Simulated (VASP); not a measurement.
# WF2 (P4_2/mnm) in VASP: notebook

WF2 is run at these levels: PBE; tasks: single point, relaxation of cell and atoms.

Everything below comes from runs of VASP 6.6.1. Logs are shortened: lines on timing, memory, paths and dates and some standing lists are left out, and cuts for length are marked.

### Step 1. The cell of the first run

It takes space group P4_2/mnm (No. 136, tetragonal). Conventional cell: a = 5.879 Å, b = 5.879 Å, c = 2.477 Å, α = 90.00°, β = 90.00°, γ = 90.00°. W (site symmetry mmm) has 6 F at 2.05 to 2.45 Å and 2 W at 2.48 Å within 2.7 Å. F (site symmetry m2m) has 3 W at 2.05 to 2.45 Å and 2 F at 2.48 Å within 2.7 Å.

### Step 2. Single point, PBE, collinear spin

Input file INCAR:

```
PREC = Accurate ; ENCUT = 520
EDIFF = 1E-7 ; ISMEAR = 0
SIGMA = 0.1 ; LREAL = F
LASPH = T ; NELM = 150
ALGO = Normal ; ISIF = 2
LWAVE = F ; LCHARG = F
ISPIN = 2 ; MAGMOM = 0.25 0.25 0.02 0.02 0.02 0.02
LORBIT = 11 ; NUPDOWN = 1.0
LMAXMIX = 4 ; GGA = PE
NBANDS = 41
```

Input file KPOINTS:

```
regular mesh
0
Gamma
  6 6 14
```

Input file POSCAR:

```
WF2
1.0
    5.8785241806      0.0000000000      0.0000000000
    0.0000000000      5.8785241806      0.0000000000
    0.0000000000      0.0000000000      2.4769626336
W F
2 4
Direct
    0.0000000000      0.0000000000      0.0000000000
    0.5000000000      0.5000000000      0.5000000000
    0.2463486688      0.2463486688      0.0000000000
    0.7536513312      0.7536513312      0.0000000000
    0.7463486688      0.2536513312      0.5000000000
    0.2536513312      0.7463486688      0.5000000000
```

Potentials or basis: VASP PAW PBE potentials, release 64 (W_sv, F).

Command:

```console
cat potpaw_PBE.64/W_sv/POTCAR potpaw_PBE.64/F/POTCAR > POTCAR
mpirun -np 1 vasp_std > vasp.out
```

OUTCAR:

```text
PREC = Accurate
   ENCUT = 520
   EDIFF = 1E-7
   ISMEAR = 0
   LREAL = F
   LASPH = T
   NELM = 150
   ISIF = 2
   ISPIN = 2
   LORBIT = 11
   NUPDOWN = 1.0
   GGA = PE

 ion  position               nearest neighbor table
   1  0.000  0.000  0.000-   3 2.05   4 2.05   5 2.45   6 2.45   5 2.45   6 2.45
   2  0.500  0.500  0.500-   5 2.05   6 2.05   3 2.45   4 2.45   3 2.45   4 2.45
   3  0.246  0.246  0.000-   1 2.05   2 2.45   2 2.45
   4  0.754  0.754  0.000-   1 2.05   2 2.45   2 2.45
   5  0.746  0.254  0.500-   2 2.05   1 2.45   1 2.45
   6  0.254  0.746  0.500-   2 2.05   1 2.45   1 2.45

  LATTYP: Found a simple tetragonal cell.
 ALAT       =     5.8785241806
 C/A-ratio  =     0.4213579051

  Lattice vectors:

 A1 = (   5.8785241806,   0.0000000000,   0.0000000000)
 A2 = (   0.0000000000,   5.8785241806,   0.0000000000)
 A3 = (   0.0000000000,   0.0000000000,   2.4769626336)

Analysis of symmetry for initial positions (statically):
=====================================================================
 Subroutine PRICEL returns:
 Original cell was already a primitive cell.

 Routine SETGRP: Setting up the symmetry group for a
 simple tetragonal supercell.

 Subroutine GETGRP returns: Found 16 space group operations
 (whereof  8 operations were pure point group operations)
 out of a pool of 16 trial point group operations.

The static configuration has the point symmetry D_2h.
 The point group associated with its full space group is D_4h.

Analysis of symmetry for dynamics (positions and initial velocities):
=====================================================================
 Subroutine PRICEL returns:
 Original cell was already a primitive cell.

 Routine SETGRP: Setting up the symmetry group for a
 simple tetragonal supercell.

 Subroutine GETGRP returns: Found 16 space group operations
 (whereof  8 operations were pure point group operations)
 out of a pool of 16 trial point group operations.

The dynamic configuration has the point symmetry D_2h.
 The point group associated with its full space group is D_4h.

Analysis of structural, dynamic, and magnetic symmetry:
=====================================================================
 Subroutine PRICEL returns:
 Original cell was already a primitive cell.

 Routine SETGRP: Setting up the symmetry group for a
 simple tetragonal supercell.

 Subroutine GETGRP returns: Found 16 space group operations
 (whereof  8 operations were pure point group operations)
 out of a pool of 16 trial point group operations.

The overall configuration has the point symmetry D_2h.
 The point group associated with its full space group is D_4h.

 Subroutine INISYM returns: Found 16 space group operations
 (whereof  8 operations are pure point group operations),
 and found     1 'primitive' translations

----------------------------------------------------------------------------------------

                                     Primitive cell

  volume of cell :      85.5965

  direct lattice vectors                    reciprocal lattice vectors
     5.878524181  0.000000000  0.000000000     0.170110723  0.000000000  0.000000000
     0.000000000  5.878524181  0.000000000     0.000000000  0.170110723  0.000000000
     0.000000000  0.000000000  2.476962634     0.000000000  0.000000000  0.403720261

  length of vectors
     5.878524181  5.878524181  2.476962634     0.170110723  0.170110723  0.403720261

  position of ions in fractional coordinates (direct lattice)
     0.000000000  0.000000000  0.000000000
     0.500000000  0.500000000  0.500000000
     0.246348669  0.246348669  0.000000000
     0.753651331  0.753651331  0.000000000
     0.746348669  0.253651331  0.500000000
     0.253651331  0.746348669  0.500000000

  ion indices of the primitive-cell ions
   primitive index   ion index
                 1           1
                 2           2
                 3           3
                 4           4
                 5           5
[... 32 lines left out ...]
  0.333333  0.000000  0.000000      4.000000
  0.500000  0.000000  0.000000      2.000000
  0.166667  0.166667  0.000000      4.000000
  0.333333  0.166667  0.000000      8.000000
[... 16 lines left out ...]
  0.333333  0.000000  0.142857      8.000000
  0.500000  0.000000  0.142857      4.000000
 [... further k-points ...]
   k-points           NKPTS =     80   k-points in BZ     NKDIM =     80   number of bands    NBANDS=     41
   number of dos      NEDOS =    301   number of ions     NIONS =      6
   total plane-waves  NPLWV =  41472
   dimension x,y,z NGX =    48 NGY =   48 NGZ =   18
   dimension x,y,z NGXF=    96 NGYF=   96 NGZF=   36
   ions per type =               2   4
   NGX,Y,Z   is equivalent  to a cutoff of  13.57, 13.57, 12.08 a.u.
   NGXF,Y,Z  is equivalent  to a cutoff of  27.15, 27.15, 24.16 a.u.
 SYSTEM =  unknown system
   PREC   = accura    normal or accurate (medium, high low for compatibility)
   ISTART =      0    job   : 0-new  1-cont  2-samecut
   ICHARG =      2    charge: 1-file 2-atom 10-const
   ISPIN  =      2    spin polarized calculation?
   LNONCOLLINEAR =      F non collinear calculations
   LSORBIT =      F    spin-orbit coupling
   LASPH  =      T    aspherical Exc in radial PAW
   ENCUT  =  520.0 eV  38.22 Ry    6.18 a.u.  10.93 10.93  4.61*2*pi/ulx,y,z
   NELM   =    150;   NELMIN=  2; NELMDL= -5     # of ELM steps
   EDIFF  = 0.1E-06   stopping-criterion for ELM
   LREAL  =      F    real-space projection
   EDIFFG = 0.1E-05   stopping-criterion for IOM
   NSW    =      0    number of steps for IOM
   IBRION =     -1    ionic relax: 0-MD 1-quasi-New 2-CG
   NFREE  =      0    steps in history (QN), initial steepest desc. (CG)
   ISIF   =      2    stress and relaxation
   ISYM   =      2    0-nonsym 1-usesym 2-fastsym
   POTIM  = 0.5000    time-step for ionic-motion
   TEBEG  =    0.0;   TEEND  =   0.0 temperature during run
   PSTRESS=    0.0 pullay stress
   NELECT =      56.0000    total number of electrons
   NUPDOWN=       1.0000    fix difference up-down
   EMIN   =  10.00;   EMAX   =-10.00  energy-range for DOS
   EFERMI =   0.00;   METHOD = LEGACY
   ISMEAR =     0;   SIGMA  =   0.10  broadening in eV -4-tet -1-fermi 0-gaus
   EFERMI_NEDOS =   21; number of points for ismear=-14 and -15
   IALGO  =     38    algorithm
   IMIX   =      4    mixing-type and parameters
     AMIX     =   0.40;   BMIX     =  1.00
     AMIX_MAG =   1.60;   BMIX_MAG =  1.00
  volume/ion in A,a.u.               =      14.27        96.27
  Fermi-wavevector in a.u.,A,eV,Ry     =   1.421190  2.685660 27.480790  2.019781
  Thomas-Fermi vector in A             =   2.542026
   LORBIT       =     11    0 simple, 1 ext, 2 COOP (PROOUT), +10 PAW based schemes
   GGA     = PE    functional components
   LHFCALC =     F    Hartree Fock is set to
   AEXX    =    0.0000 exact exchange contribution
   IVDW    =     0    specifies the selected vdW correction
   LEPSILON=     F    determine dielectric tensor
   LRPA    =     F    only Hartree local field effects (RPA)
 spin polarized calculation
 Gauss-broadening in eV      SIGMA  =   0.10
  energy-cutoff  :      520.00
  volume of cell :       85.60
 maximum number of plane-waves:      2336
 NGX is ok and might be reduce to    48

 number of electron      56.0000054 magnetization       1.0000108

 Free energy of the ion-electron system (eV)
  ---------------------------------------------------
  ext. energy  EPLUGINS =         0.00000000
  ---------------------------------------------------
  free energy    TOTEN  =       -38.44209719 eV

  energy without entropy =      -38.41409080  energy(sigma->0) =      -38.42809400

 E-fermi :   5.3046     XC(G=0): -10.2119

 val. band max:        5.3033271996   @ k =   0.5000   0.1667   0.2143
 cond. band min:       5.2851513308   @ k =   0.5000   0.3333   0.3571
 fundamental gap:     -0.0181758688
 Fermi energy:         5.2820363207

 spin component 1

 k-point     1 :       0.0000    0.0000    0.0000
  band No.  band energies     occupation
      1     -69.9804      1.00000
      2     -69.9801      1.00000
      3     -34.5211      1.00000
      4     -34.5211      1.00000
      5     -34.4728      1.00000
      6     -34.4728      1.00000
[... 1021 lines left out ...]
     39      13.6862      0.00000
     40      13.6862      0.00000

 [... further k-points ...]

 spin component 2

 k-point     1 :       0.0000    0.0000    0.0000
  band No.  band energies     occupation
      1     -69.7919      1.00000
      2     -69.7916      1.00000
      3     -34.2035      1.00000
      4     -34.2035      1.00000
      5     -34.1619      1.00000
      6     -34.1619      1.00000
[... 1021 lines left out ...]
     39      13.9104      0.00000
     40      13.9104      0.00000

 [... further k-points ...]

 [bands above 40 left out]

------------------------ aborting loop because EDIFF is reached ----------------------------------------

  FORCE on cell =-STRESS in cart. coord.  units (eV):
  Direction    XX          YY          ZZ          XY          YZ          ZX
  --------------------------------------------------------------------------------------
  -------------------------------------------------------------------------------------
  Total        0.4608718      0.4608718      1.1509131     -0.0000000      0.0000000      0.0000000
  in kB        8.6265002      8.6265002     21.5425458     -0.0000000      0.0000000      0.0000000
  external PRESSURE =      12.9318487 kB  Pullay stress =       0.0000000 kB

 VOLUME and BASIS-vectors are now :
 -----------------------------------------------------------------------------
  energy-cutoff  :      520.00
  volume of cell :       85.60
      direct lattice vectors                 reciprocal lattice vectors
     5.878524181  0.000000000  0.000000000     0.170110723  0.000000000  0.000000000
     0.000000000  5.878524181  0.000000000     0.000000000  0.170110723  0.000000000
     0.000000000  0.000000000  2.476962634     0.000000000  0.000000000  0.403720261

 POSITION                                       TOTAL-FORCE (eV/Angst)
 -----------------------------------------------------------------------------------
      0.00000      0.00000      0.00000         0.000000      0.000000      0.000000
      2.93926      2.93926      1.23848         0.000000      0.000000      0.000000
      1.44817      1.44817      0.00000         0.107025      0.107025      0.000000
      4.43036      4.43036      0.00000        -0.107025     -0.107025     -0.000000
      4.38743      1.49110      1.23848         0.107025     -0.107025     -0.000000
      1.49110      4.38743      1.23848        -0.107025      0.107025      0.000000
 -----------------------------------------------------------------------------------
    total drift:                                0.000000     -0.000000     -0.000000

  FREE ENERGIE OF THE ION-ELECTRON SYSTEM (eV)
  ---------------------------------------------------
  free  energy   TOTEN  =       -38.4420971939 eV

  energy  without entropy=      -38.4140908032  energy(sigma->0) =      -38.42809400

 total charge

# of ion       s       p       d       tot
------------------------------------------
    1        2.277   6.150   3.494  11.921
    2        2.277   6.150   3.494  11.921
    3        1.742   4.332   0.000   6.074
    4        1.742   4.332   0.000   6.074
    5        1.742   4.332   0.000   6.074
    6        1.742   4.332   0.000   6.074
--------------------------------------------------
tot         11.523  29.627   6.988  48.137

 magnetization (x)

# of ion       s       p       d       tot
------------------------------------------
    1        0.005   0.004   0.380   0.390
    2        0.005   0.004   0.380   0.390
    3        0.001   0.014   0.000   0.015
    4        0.001   0.014   0.000   0.015
    5        0.001   0.014   0.000   0.015
    6        0.001   0.014   0.000   0.015
--------------------------------------------------
tot          0.014   0.066   0.760   0.841
```

Wall time 9.8 min (1 thread of AMD EPYC (Zen 3), shared host); peak memory 0.46 GiB.

What came out:

```yaml
Free_energy: -38.4421 eV
Pressure: 1.3 GPa
Largest_force: 0.151 eV/Å
Net_moment: 1.00 μB per cell
Site_moments: W +0.39; F +0.01 μB
Valence_electrons_inside_the_program's_atomic_spheres: W 11.92; F 6.07
```

Forces on the atoms (eV/Å):
```
W    0.000  0.000  0.000
W    0.000  0.000  0.000
F    0.107  0.107  0.000
F   -0.107 -0.107  0.000
F    0.107 -0.107  0.000
F   -0.107  0.107  0.000
```

Caveat: spin-orbit coupling is left out, which moves the levels of the heavy elements; the total moment is fixed, so each spin has its own Fermi level and the state may be an excited one.

### Step 3. Single point, PBE

Input file INCAR:

```
SYSTEM = WF2
PREC = Accurate ; ENCUT = 520
EDIFF = 1E-7 ; ISMEAR = 0
SIGMA = 0.1 ; LREAL = .FALSE.
LASPH = .TRUE. ; NELM = 80
ALGO = Normal ; ISIF = 2
LWAVE = .FALSE. ; LCHARG = .FALSE.
GGA = PE ; NBANDS = 37
```

Input file KPOINTS:

```
Automatic mesh
0
G
  6 6 14
  0 0 0
```

Input file POSCAR:

```
WF2
1.0
    5.8785241942      0.0000000000      0.0000000000
    0.0000000000      5.8785241942      0.0000000000
    0.0000000000      0.0000000000      2.4769626272
W F
2 4
Direct
    0.0000000000      0.0000000000      0.0000000000
    0.5000000000      0.5000000000      0.5000000000
    0.2463486675      0.2463486675      0.0000000000
    0.7536513325      0.7536513325      0.0000000000
    0.7463486675      0.2536513325      0.5000000000
    0.2536513325      0.7463486675      0.5000000000
```

Potentials or basis: VASP PAW PBE potentials, release 64 (W_sv, F).

Command:

```console
cat potpaw_PBE.64/W_sv/POTCAR potpaw_PBE.64/F/POTCAR > POTCAR
mpirun -np 1 vasp_std > vasp.out
```

Wall time 2.5 min (1 thread of Intel Xeon 8481C, shared host); peak memory 0.33 GiB.

Results (log left out):

* Free energy: -38.4389 eV
* Pressure: 0.7 GPa
* Largest force: 0.115 eV/Å
* Band gap on the k mesh: zero (bands 28 and 29 overlap by 0.59 eV)

Forces on the atoms (eV/Å):
```
W    0.000  0.000  0.000
W    0.000  0.000  0.000
F    0.081  0.081  0.000
F   -0.081 -0.081  0.000
F    0.081 -0.081  0.000
F   -0.081  0.081  0.000
```

Levels at points of the mesh, in eV from the Fermi level:
```tsv
k point	band 25	band 26	band 27	band 28	band 29	band 30	band 31	band 32
(0.00, 0.00, 0.00)	-5.14	-5.08	-1.34	-0.24	0.18	0.46	2.87	2.87
(0.50, 0.00, 0.00)	-4.97	-4.97	-0.42	-0.42	0.80	0.80	2.94	2.94
(0.50, 0.50, 0.00)	-5.13	-5.13	-0.33	-0.33	0.25	0.25	2.88	2.88
(0.00, 0.00, 0.50)	-2.29	-2.29	-1.36	-1.36	0.50	0.50	1.23	1.23
(0.50, 0.00, 0.50)	-2.60	-2.60	-1.87	-1.87	0.50	0.50	1.60	1.60
(0.50, 0.50, 0.50)	-2.37	-2.37	-1.39	-1.39	0.44	0.44	1.31	1.31
```

Caveat: spin-orbit coupling is left out, which moves the levels of the heavy elements.

### Step 4. Single point, PBE, collinear spin

This run uses another cell than the first one, of 14.20 Å³/atom.

Input file INCAR:

```
PREC = Accurate
ENCUT = 520
EDIFF = 1E-6
ISMEAR = 0
SIGMA = 0.1
LREAL = F
LASPH = T
NELM = 150
ALGO = Normal
ISIF = 2
LWAVE = F
LCHARG = F
ISPIN = 2
MAGMOM = 0.92 0.92 0 0 0 0
LORBIT = 11
LMAXMIX = 4
GGA = PE
NBANDS = 41
```

Input file KPOINTS:

```
Automatic mesh
0
Gamma
  4 4 6
```

Input file POSCAR:

```
WF2
1.0
    5.8926592486      0.0000000000      0.0000000000
    0.0000000000      5.8926592486      0.0000000000
    0.0000000000      0.0000000000      2.4531992918
W F
2 4
Direct
    0.0000000000      0.0000000000      0.0000000000
    0.5000000000      0.5000000000      0.5000000000
    0.2457756132      0.2457756132      0.0000000000
    0.7542243868      0.7542243868      0.0000000000
    0.7457756132      0.2542243868      0.5000000000
    0.2542243868      0.7457756132      0.5000000000
```

Command:

```console
cat potpaw_PBE.64/W_sv/POTCAR potpaw_PBE.64/F/POTCAR > POTCAR
mpirun -np 1 vasp_std > vasp.out
```

Wall time 3.7 min (1 thread of Intel Xeon 8481C, shared host); peak memory 0.3 GiB.

The run converged. Its results:

- Free energy: -38.7841 eV
- Pressure: 1.1 GPa
- Largest force: 0.104 eV/Å
- Net moment: 0.48 μB per cell
- Site moments: W +0.19; F +0.01 μB
- Valence electrons inside the program's atomic spheres: W 11.94; F 6.08

Forces in eV/Å, atoms in the order of the input:
```
W    0.000  0.000  0.000
W    0.000  0.000  0.000
F    0.074  0.074  0.000
F   -0.074 -0.074  0.000
F    0.074 -0.074  0.000
F   -0.074  0.074  0.000
```

Stress tensor (GPa, compression positive):
```
1.15 0.00 0.00
0.00 1.15 0.00
0.00 0.00 1.05
```

Levels at points of the mesh, in eV from the Fermi level:
Spin up:
```tsv
k point	band 25	band 26	band 27	band 28	band 29	band 30	band 31	band 32
(0.00, 0.00, 0.00)	-5.20	-5.07	-1.63	-0.41	0.03	0.22	2.79	2.79
(0.50, 0.00, 0.00)	-5.20	-5.20	-0.68	-0.68	0.67	0.67	2.81	2.81
(0.50, 0.50, 0.00)	-5.13	-5.13	-0.58	-0.58	0.08	0.08	2.80	2.80
(0.00, 0.00, 0.50)	-2.60	-2.60	-1.67	-1.67	0.29	0.29	1.09	1.09
(0.50, 0.00, 0.50)	-2.91	-2.91	-2.20	-2.20	0.30	0.30	1.46	1.46
(0.50, 0.50, 0.50)	-2.68	-2.68	-1.70	-1.70	0.24	0.24	1.17	1.17
```
Spin down:
| k point | band 25 | band 26 | band 27 | band 28 | band 29 | band 30 | band 31 | band 32 |
| --- | --- | --- | --- | --- | --- | --- | --- | --- |
| (0.00, 0.00, 0.00) | -5.20 | -5.06 | -1.28 | -0.24 | 0.14 | 0.53 | 2.90 | 2.90 |
| (0.50, 0.00, 0.00) | -5.19 | -5.19 | -0.36 | -0.36 | 0.81 | 0.81 | 2.90 | 2.90 |
| (0.50, 0.50, 0.00) | -5.13 | -5.13 | -0.27 | -0.27 | 0.23 | 0.23 | 2.91 | 2.91 |
| (0.00, 0.00, 0.50) | -2.53 | -2.53 | -1.60 | -1.60 | 0.65 | 0.65 | 1.24 | 1.24 |
| (0.50, 0.00, 0.50) | -2.82 | -2.82 | -2.11 | -2.11 | 0.65 | 0.65 | 1.61 | 1.61 |
| (0.50, 0.50, 0.50) | -2.61 | -2.61 | -1.63 | -1.63 | 0.60 | 0.60 | 1.33 | 1.33 |

Caveat: the k points lie up to 0.43 Å⁻¹ apart; a moment this small can come from the mesh or the smearing; spin-orbit coupling is left out, which moves the levels of the heavy elements.

(Part 1 of 2 ends here.)

The gap in the log of VASP goes by the Fermi energy; the results here count the filled bands.